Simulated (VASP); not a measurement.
Write the native input for VASP 6.6.1 that does the following.

* Task: single point
* Functional: LDA
* Potentials or basis: VASP PAW LDA potentials, release 64 (Ti_sv, Re)
* Cutoff: 600 eV
* k mesh: 4 × 4 × 4
* Occupations: fermi-dirac, width 0.05 eV
* Spin: no spin polarisation
* Dipole correction: no
* Further INCAR settings: ALGO = Normal; EDIFF = 1e-06; NBANDS = 16

The structure of TiRe lies in POSCAR:

```
TiRe
1.0
    3.1180000000      0.0000000000      0.0000000000
    0.0000000000      3.1180000000      0.0000000000
    0.0000000000      0.0000000000      3.1180000000
Ti Re
1 1
Direct
    0.5012261139      0.5007750017      0.5004668181
   -0.0003151891     -0.0001992246     -0.0001200018
```

These files were run (other wordings do the same):

INCAR

```
PREC = Accurate
ENCUT = 600
EDIFF = 1E-6
ISMEAR = -1
SIGMA = 0.05
LREAL = False
LASPH = True
NELM = 120
ALGO = Normal
ISIF = 2
LWAVE = False
LCHARG = False
NBANDS = 16
GGA_COMPAT = False
```

KPOINTS

```
Automatic mesh
0
Gamma
  4 4 4
```

Potentials or basis: VASP PAW LDA potentials, release 64 (Ti_sv, Re).

Run with:

```bash
$ cat potpaw_LDA.64/Ti_sv/POTCAR potpaw_LDA.64/Re/POTCAR > POTCAR
$ mpirun -np 1 vasp_std > vasp.out
```

It gave:

| Item | Value |
| --- | --- |
| Pressure | -13.5 GPa |
| Largest force | 0.063 eV/Å |
| Band gap on the k mesh | zero (an odd number of electrons rules out a gap without spin polarisation) |

Caveat: the k points lie up to 0.50 Å⁻¹ apart, too coarse for converged energies and pressures of a metal; spin-orbit coupling is left out, which moves the levels of the heavy elements.

Run time: 20 s on 1 thread of Intel(R) Xeon(R) Processor (Emerald Rapids), on a shared host, peak memory 0.16 GiB.
